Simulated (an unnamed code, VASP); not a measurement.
SnSe2: VASP beside the unnamed code

```xyz
3
Lattice="3.8717 0.0000 0.0000 -1.9358 3.3530 0.0000 0.0000 0.0000 6.6923" Properties=species:S:1:pos:R:3 pbc="T T T"
Sn    0.0000    0.0000    0.0000
Se    1.9358    1.1177    5.0986
Se    0.0000    2.2353    1.5937
```

Alike in both runs: task single point; functional PBE; k mesh 12 × 12 × 4; occupations gaussian, width 0.02 eV; no spin polarisation.

|  | VASP | unnamed code |
| --- | --- | --- |
| version | VASP 6.6.1 | unnamed code |
| potentials or method | VASP PAW PBE potentials, release 64 (Sn_d, Se) | scalar-relativistic, plane waves, PAW |
| plane-wave cutoff (eV) | 520 | 420 |
| valence electrons in the cell | 26 | 46 |

```csv
,VASP,unnamed code,unnamed code less VASP
gap on the k mesh at the Fermi level (eV),0.69,0.69,+0.002
least direct gap on the mesh (eV),1.11,1.11,+0.003
pressure (GPa),0.2,0.2,-0.06
"traceless stress, the component that is largest in VASP (GPa)",0.07,0.06,-0.008
rms of the force components (eV/Å),0.006,0.001,-0.0057
```

Atom by atom the forces differ by 0.006 eV/Å (rms over components). The functional is the same, so the differences come from potentials, cutoffs and numerics. VASP's potentials hold 26 valence electrons a cell and the unnamed code's 46, so a difference there can come from the potentials and not from the codes.

Cost of the runs:

|  | VASP | unnamed code |
| --- | --- | --- |
| wall time | not given | 16 s |
| run on | 1 core | 1 thread |
| processor | Intel Xeon 8259CL | Intel Xeon Platinum 8488C (Sapphire Rapids) |
| launch command | `mpirun -np 1 vasp_std > vasp.out` | `dft run input.yaml --threads 1 --pin off --max-ram 2560MiB --backend cpu --events-out ev --progress --plain --runs-dir out` |

Each time is that of a single run on a host shared with other jobs, which can slow it. A run may also have computed things that aren't shown. The unnamed code was a development build.
